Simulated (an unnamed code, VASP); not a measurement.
SrO in VASP and in the unnamed code

```xyz
2
Lattice="0.0000 2.5323 2.5323 2.5323 0.0000 2.5323 2.5323 2.5323 0.0000" Properties=species:S:1:pos:R:3 pbc="T T T"
Sr    0.0000    0.0000    0.0000
O     2.5323    2.5323    2.5323
```

Alike in both runs: functional LDA; k mesh 8 × 8 × 8; occupations gaussian, width 0.02 eV; no spin polarisation.

The unnamed code relaxed the structure, and its values are those at the end. VASP's run is a single point on that final structure, the one shown.

```csv
,VASP,unnamed code
version,VASP 6.6.1,unnamed code
potentials or method,"VASP PAW LDA potentials, release 64 (Sr_sv, O), cutoff 600 eV","scalar-relativistic, plane waves, PAW"
valence electrons in the cell,16,16
```

```tsv
	VASP	unnamed code	unnamed code less VASP
gap on the k mesh at the Fermi level (eV)	3.06	3.12	+0.062
least direct gap on the mesh (eV)	3.11	3.16	+0.053
pressure (GPa)	0.7	0.0	-0.71
```

LDA's correlation is that of Perdew and Zunger in VASP and of Perdew and Wang (1992) in the unnamed code.

How long it took:

- unnamed code: 1.7 s of wall time on 4 threads of an Intel Xeon Platinum 8488C (Sapphire Rapids), started by `dft run input.yaml --threads 4 --pin off --max-ram 10240MiB --backend cpu --events-out ev --progress --plain --runs-dir out`.

Each run was timed once on a host shared with other jobs, which can slow it. The unnamed code's time covers its whole relaxation, of 7 steps. The unnamed code was a development build. These times show the scale of the cost.
